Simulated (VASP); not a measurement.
# ZnH4O3 (P-43m) in VASP: single point with PBE

Aim: the single point of ZnH4O3 with PBE.

Program: VASP 6.6.1. These are calculated values, not measurements. Logs are shortened: lines on timing, memory, paths and dates and some standing lists are left out, and cuts for length are marked.

### 1 The cell of the first run

Symmetry: P-43m, No. 215, cubic system. Conventional cell: a = 4.420 Å, b = 4.420 Å, c = 4.420 Å, α = 90.00°, β = 90.00°, γ = 90.00°. Within 2.6 Å of Zn (site symmetry -43m) lie 4 H at 2.00 Å. Within 2.5 Å of H (site symmetry 3m) lie 3 O at 1.89 Å and 1 Zn at 2.00 Å. O (site symmetry -42m) has 4 H at 1.89 Å within 2.5 Å.

The cell was generated, and may not be a known phase.

### 2 Single point, PBE

The input, INCAR:

```
ALGO = Normal
EDIFF = 1E-6
ENCUT = 600
GGA = PE
GGA_COMPAT = F
ISIF = 2
ISMEAR = 0
LASPH = T
LCHARG = F
LREAL = F
LWAVE = F
NBANDS = 27
NELM = 120
PREC = Accurate
SIGMA = 0.1
```

The input, KPOINTS:

```
k-points
0
Gamma
  4 4 4
```

The input, POSCAR:

```
ZnH4O3
1.0
    4.4200272300      0.0000000000      0.0000000000
    0.0000000000      4.4200272300      0.0000000000
    0.0000000000      0.0000000000      4.4200272300
Zn H O
1 4 3
Direct
    0.0000000000      0.0000000000      0.0000000000
    0.2607210000      0.2607210000      0.2607210000
    0.2607210000      0.7392790000      0.7392790000
    0.7392790000      0.2607210000      0.7392790000
    0.7392790000      0.7392790000      0.2607210000
    0.5000000000      0.5000000000      0.0000000000
    0.5000000000      0.0000000000      0.5000000000
    0.0000000000      0.5000000000      0.5000000000
```

Potentials or basis: VASP PAW PBE potentials, release 64 (Zn, H, O).

Run with:

```
> cat potpaw_PBE.64/Zn/POTCAR potpaw_PBE.64/H/POTCAR potpaw_PBE.64/O/POTCAR > POTCAR
> mpirun -np 1 vasp_std > vasp.out
```

OUTCAR:

```text
EDIFF = 1E-6
   ENCUT = 600
   GGA = PE
   ISIF = 2
   ISMEAR = 0
   LASPH = T
   LREAL = F
   NELM = 120
   PREC = Accurate

 ion  position               nearest neighbor table
   1  0.000  0.000  0.000-
   2  0.261  0.261  0.261-
   3  0.261  0.739  0.739-
   4  0.739  0.261  0.739-
   5  0.739  0.739  0.261-
   6  0.500  0.500  0.000-
   7  0.500  0.000  0.500-
   8  0.000  0.500  0.500-

  LATTYP: Found a simple cubic cell.
 ALAT       =     4.4200272300

  Lattice vectors:

 A1 = (   4.4200272300,   0.0000000000,   0.0000000000)
 A2 = (   0.0000000000,   4.4200272300,   0.0000000000)
 A3 = (   0.0000000000,   0.0000000000,   4.4200272300)

Analysis of symmetry for initial positions (statically):
=====================================================================
 Subroutine PRICEL returns:
 Original cell was already a primitive cell.

 Routine SETGRP: Setting up the symmetry group for a
 simple cubic supercell.

 Subroutine GETGRP returns: Found 24 space group operations
 (whereof 24 operations were pure point group operations)
 out of a pool of 48 trial point group operations.

The static configuration has the point symmetry T_d .

Analysis of symmetry for dynamics (positions and initial velocities):
=====================================================================
 Subroutine PRICEL returns:
 Original cell was already a primitive cell.

 Routine SETGRP: Setting up the symmetry group for a
 simple cubic supercell.

 Subroutine GETGRP returns: Found 24 space group operations
 (whereof 24 operations were pure point group operations)
 out of a pool of 48 trial point group operations.

The dynamic configuration has the point symmetry T_d .

 Subroutine INISYM returns: Found 24 space group operations
 (whereof 24 operations are pure point group operations),
 and found     1 'primitive' translations

----------------------------------------------------------------------------------------

                                     Primitive cell

  volume of cell :      86.3525

  direct lattice vectors                    reciprocal lattice vectors
     4.420027230  0.000000000  0.000000000     0.226242950  0.000000000  0.000000000
     0.000000000  4.420027230  0.000000000     0.000000000  0.226242950  0.000000000
     0.000000000  0.000000000  4.420027230     0.000000000  0.000000000  0.226242950

  length of vectors
     4.420027230  4.420027230  4.420027230     0.226242950  0.226242950  0.226242950

  position of ions in fractional coordinates (direct lattice)
     0.000000000  0.000000000  0.000000000
     0.260721000  0.260721000  0.260721000
     0.260721000  0.739279000  0.739279000
     0.739279000  0.260721000  0.739279000
     0.739279000  0.739279000  0.260721000
     0.500000000  0.500000000  0.000000000
     0.500000000  0.000000000  0.500000000
     0.000000000  0.500000000  0.500000000

  ion indices of the primitive-cell ions
   primitive index   ion index
                 1           1
                 2           2
                 3           3
                 4           4
                 5           5
                 6           6
                 7           7
                 8           8

----------------------------------------------------------------------------------------

 KPOINTS: k-points

Automatic generation of k-mesh.
 Grid dimensions read from file:
 generate k-points for:    4    4    4

 Generating k-lattice:

  Cartesian coordinates                     Fractional coordinates (reciprocal lattice)
     0.056560738  0.000000000  0.000000000     0.250000000  0.000000000  0.000000000
     0.000000000  0.056560738  0.000000000     0.000000000  0.250000000  0.000000000
     0.000000000  0.000000000  0.056560738     0.000000000  0.000000000  0.250000000

  Length of vectors
     0.056560738  0.056560738  0.056560738

  Shift w.r.t. Gamma in fractional coordinates (k-lattice)
     0.000000000  0.000000000  0.000000000

 Subroutine IBZKPT returns following result:
 ===========================================

 Found     10 irreducible k-points:

 Following reciprocal coordinates:
            Coordinates               Weight
  0.000000  0.000000  0.000000      1.000000
  0.250000  0.000000  0.000000      6.000000
  0.500000  0.000000  0.000000      3.000000
  0.250000  0.250000  0.000000     12.000000
  0.500000  0.250000  0.000000     12.000000
  0.500000  0.500000  0.000000      3.000000
  0.250000  0.250000  0.250000      8.000000
  0.500000  0.250000  0.250000     12.000000
  0.500000  0.500000  0.250000      6.000000
  0.500000  0.500000  0.500000      1.000000
   k-points           NKPTS =     10   k-points in BZ     NKDIM =     10   number of bands    NBANDS=     27
   number of dos      NEDOS =    301   number of ions     NIONS =      8
   total plane-waves  NPLWV =  46656
   dimension x,y,z NGX =    36 NGY =   36 NGZ =   36
   dimension x,y,z NGXF=    72 NGYF=   72 NGZF=   72
   ions per type =               1   4   3
   NGX,Y,Z   is equivalent  to a cutoff of  13.54, 13.54, 13.54 a.u.
   NGXF,Y,Z  is equivalent  to a cutoff of  27.08, 27.08, 27.08 a.u.
 SYSTEM =  unknown system
   PREC   = accura    normal or accurate (medium, high low for compatibility)
   ISTART =      0    job   : 0-new  1-cont  2-samecut
   ICHARG =      2    charge: 1-file 2-atom 10-const
   ISPIN  =      1    spin polarized calculation?
   LNONCOLLINEAR =      F non collinear calculations
   LSORBIT =      F    spin-orbit coupling
   LASPH  =      T    aspherical Exc in radial PAW
   ENCUT  =  600.0 eV  44.10 Ry    6.64 a.u.   8.83  8.83  8.83*2*pi/ulx,y,z
   NELM   =    120;   NELMIN=  2; NELMDL= -5     # of ELM steps
   EDIFF  = 0.1E-05   stopping-criterion for ELM
   LREAL  =      F    real-space projection
   EDIFFG = 0.1E-04   stopping-criterion for IOM
   NSW    =      0    number of steps for IOM
   IBRION =     -1    ionic relax: 0-MD 1-quasi-New 2-CG
   NFREE  =      0    steps in history (QN), initial steepest desc. (CG)
   ISIF   =      2    stress and relaxation
   ISYM   =      2    0-nonsym 1-usesym 2-fastsym
   POTIM  = 0.5000    time-step for ionic-motion
   TEBEG  =    0.0;   TEEND  =   0.0 temperature during run
   PSTRESS=    0.0 pullay stress
   NELECT =      34.0000    total number of electrons
   NUPDOWN=      -1.0000    fix difference up-down
   EMIN   =  10.00;   EMAX   =-10.00  energy-range for DOS
   EFERMI =   0.00;   METHOD = LEGACY
   ISMEAR =     0;   SIGMA  =   0.10  broadening in eV -4-tet -1-fermi 0-gaus
   EFERMI_NEDOS =   21; number of points for ismear=-14 and -15
   IALGO  =     38    algorithm
   IMIX   =      4    mixing-type and parameters
     AMIX     =   0.40;   BMIX     =  1.00
     AMIX_MAG =   1.60;   BMIX_MAG =  1.00
  volume/ion in A,a.u.               =      10.79        72.84
  Fermi-wavevector in a.u.,A,eV,Ry     =   1.199894  2.267471 19.588926  1.439745
  Thomas-Fermi vector in A             =   2.335744
   LORBIT       =      0    0 simple, 1 ext, 2 COOP (PROOUT), +10 PAW based schemes
   GGA     = PE    functional components
   LHFCALC =     F    Hartree Fock is set to
   AEXX    =    0.0000 exact exchange contribution
   IVDW    =     0    specifies the selected vdW correction
   LEPSILON=     F    determine dielectric tensor
   LRPA    =     F    only Hartree local field effects (RPA)
 non-spin polarized calculation
 Gauss-broadening in eV      SIGMA  =   0.10
  energy-cutoff  :      600.00
  volume of cell :       86.35
 maximum number of plane-waves:      2897
 NGX is ok and might be reduce to    36

 number of electron      33.9999974 magnetization

 Free energy of the ion-electron system (eV)
  ---------------------------------------------------
  ext. energy  EPLUGINS =         0.00000000
  ---------------------------------------------------
  free energy    TOTEN  =       -22.33726002 eV

  energy without entropy =      -22.30035742  energy(sigma->0) =      -22.31880872

 E-fermi :  -1.9327     XC(G=0):  -8.8670

 val. band max:       -2.0154275380   @ k =   0.2500   0.2500   0.0000
 cond. band min:      -1.9283490714   @ k =   0.5000   0.5000   0.0000
 fundamental gap:      0.0870784666
 Fermi energy:        -1.9326662923

 k-point     1 :       0.0000    0.0000    0.0000
  band No.  band energies     occupation
      1     -18.0890      2.00000
      2     -17.2396      2.00000
      3     -17.2396      2.00000
      4      -8.5139      2.00000
      5      -8.5139      2.00000
      6      -8.5139      2.00000
[... 19 lines left out ...]
     26       7.4614      0.00000
     27       7.4614      0.00000

 k-point     2 :       0.2500    0.0000    0.0000
  band No.  band energies     occupation
      1     -17.9806      2.00000
      2     -17.3519      2.00000
      3     -17.2345      2.00000
      4      -8.5359      2.00000
      5      -8.5359      2.00000
      6      -8.5042      2.00000
[... 19 lines left out ...]
     26       8.0538      0.00000
     27       9.3529      0.00000

 k-point     3 :       0.5000    0.0000    0.0000
  band No.  band energies     occupation
      1     -17.7982      2.00000
      2     -17.5384      2.00000
      3     -17.2294      2.00000
      4      -8.5569      2.00000
      5      -8.5569      2.00000
      6      -8.4933      2.00000
[... 174 lines left out ...]
      1     -17.5046      2.00000
      2     -17.5046      2.00000
      3     -17.5045      2.00000
      4      -8.5219      2.00000
      5      -8.5219      2.00000
      6      -8.5081      2.00000
[... 19 lines left out ...]
     26      11.6749      0.00000
     27      12.8081      0.00000

 k-point    10 :       0.5000    0.5000    0.5000
  band No.  band energies     occupation
      1     -17.4962      2.00000
      2     -17.4962      2.00000
      3     -17.4962      2.00000
      4      -8.5038      2.00000
      5      -8.5038      2.00000
      6      -8.5038      2.00000
[... 19 lines left out ...]
     26      12.9983      0.00000
     27      14.9370      0.00000

------------------------ aborting loop because EDIFF is reached ----------------------------------------

  FORCE on cell =-STRESS in cart. coord.  units (eV):
  Direction    XX          YY          ZZ          XY          YZ          ZX
  --------------------------------------------------------------------------------------
  -------------------------------------------------------------------------------------
  Total      -12.4779195    -12.4779195    -12.4779195     -0.0000000      0.0000000     -0.0000000
  in kB     -231.5143564   -231.5143564   -231.5143564     -0.0000000      0.0000000     -0.0000000
  external PRESSURE =    -231.5143564 kB  Pullay stress =       0.0000000 kB

 VOLUME and BASIS-vectors are now :
 -----------------------------------------------------------------------------
  energy-cutoff  :      600.00
  volume of cell :       86.35
      direct lattice vectors                 reciprocal lattice vectors
     4.420027230  0.000000000  0.000000000     0.226242950  0.000000000  0.000000000
     0.000000000  4.420027230  0.000000000     0.000000000  0.226242950  0.000000000
     0.000000000  0.000000000  4.420027230     0.000000000  0.000000000  0.226242950

 POSITION                                       TOTAL-FORCE (eV/Angst)
 -----------------------------------------------------------------------------------
      0.00000      0.00000      0.00000         0.000000      0.000000      0.000000
      1.15239      1.15239      1.15239         0.937915      0.937915      0.937915
      1.15239      3.26763      3.26763         0.937915     -0.937915     -0.937915
      3.26763      1.15239      3.26763        -0.937915      0.937915     -0.937915
      3.26763      3.26763      1.15239        -0.937915     -0.937915      0.937915
      2.21001      2.21001      0.00000         0.000000     -0.000000      0.000000
      2.21001      0.00000      2.21001         0.000000      0.000000      0.000000
      0.00000      2.21001      2.21001         0.000000      0.000000      0.000000
 -----------------------------------------------------------------------------------
    total drift:                               -0.000000     -0.000000      0.000000

  FREE ENERGIE OF THE ION-ELECTRON SYSTEM (eV)
  ---------------------------------------------------
  free  energy   TOTEN  =       -22.3372600180 eV

  energy  without entropy=      -22.3003574203  energy(sigma->0) =      -22.31880872
```

It took 42 s on 1 thread of Intel Xeon 8481C, shared host; peak memory 0.21 GiB.

What came out:

* Free energy: -22.3373 eV
* Pressure: -23.2 GPa
* Largest force: 1.625 eV/Å
* Band gap on the k mesh: zero (bands 17 and 18 overlap by 0.11 eV)

Forces on the atoms (eV/Å):
```
Zn   0.000  0.000  0.000
H    0.938  0.938  0.938
H    0.938 -0.938 -0.938
H   -0.938  0.938 -0.938
H   -0.938 -0.938  0.938
O    0.000  0.000  0.000
O    0.000  0.000  0.000
O    0.000  0.000  0.000
```

Levels at points of the mesh, in eV from the Fermi level:
```
           k point  band 13  band 14  band 15  band 16  band 17  band 18  band 19  band 20  band 21  band 22
(0.00, 0.00, 0.00)    -0.71    -0.71    -0.71    -0.10    -0.10    -0.10     3.47     3.47     3.47     5.45
(0.50, 0.00, 0.00)    -1.16    -1.16    -0.88    -0.21    -0.21     0.86     1.48     3.23     3.23     6.15
(0.50, 0.50, 0.00)    -1.08    -1.05    -1.05    -0.14     0.00     0.61     2.24     2.72     2.72     6.70
(0.50, 0.50, 0.50)    -1.49    -0.14    -0.14    -0.14     0.01     0.01     2.92     2.92     2.92     7.34
```

Caveat: the cell stands under tension; semilocal functionals underestimate gaps, and a narrow one can read as zero; forces of over 1 eV/Å act on the atoms, so gaps and moduli don't describe the material at rest.

The gap in the log of VASP goes by the Fermi energy; the results here count the filled bands.